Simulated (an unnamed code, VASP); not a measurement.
# Two plane-wave programs on C

```
CELL_PARAMETERS angstrom
1.25340 0.72365 10.31622
-1.25340 0.72365 10.31622
0.00000 -1.44730 10.31622
ATOMIC_POSITIONS crystal
C 0.02482 0.02482 0.02482
C 0.97518 0.97518 0.97518
C 0.10869 0.10869 0.10869
C 0.89131 0.89131 0.89131
C 0.15837 0.15837 0.15837
C 0.84163 0.84163 0.84163
C 0.37486 0.37486 0.37486
C 0.62514 0.62514 0.62514
C 0.42532 0.42532 0.42532
C 0.57468 0.57468 0.57468
```

Alike in both runs: functional PBEsol; k mesh 12 × 12 × 12; occupations gaussian, width 0.02 eV; no spin polarisation.

The unnamed code relaxed the structure, and its values are those at the end. VASP's run is a single point on that final structure, the one shown.

```csv
,VASP,unnamed code
version,VASP 6.6.1,unnamed code
potentials or method,"VASP PAW PBE potentials, release 64 (C)","scalar-relativistic, plane waves, PAW"
plane-wave cutoff (eV),520,520
valence electrons in the cell,40,40
```

VASP gave:

| Item | Value |
| --- | --- |
| gap on the k mesh at the Fermi level (eV) | 4.38 |
| least direct gap on the mesh (eV) | 5.32 |
| pressure (GPa) | 1.1 |

**Question.** What did the unnamed code give for the same quantities?

**Answer.** gap on the k mesh at the Fermi level (eV): 4.39; least direct gap on the mesh (eV): 5.32; pressure (GPa): 0.0.

VASP's potentials were made for PBE, not for PBEsol, and the unnamed code warns of the same on its side.

How long it took:

|  | unnamed code | VASP |
| --- | --- | --- |
| wall time | 91 s | not given |
| run on | 2 threads | 1 core |
| processor | Arm Neoverse V1 | AMD EPYC 9755 |
| launch command | `dft run input.yaml --threads 2 --pin off --max-ram 4096MiB --backend cpu --events-out ev --progress --plain --runs-dir out` | `mpirun -np 1 vasp_std > vasp.out` |

Each run was timed once on a host shared with other jobs, which can slow it. The unnamed code's time covers its whole relaxation, of 6 steps. The unnamed code was a development build. These times show the scale of the cost.
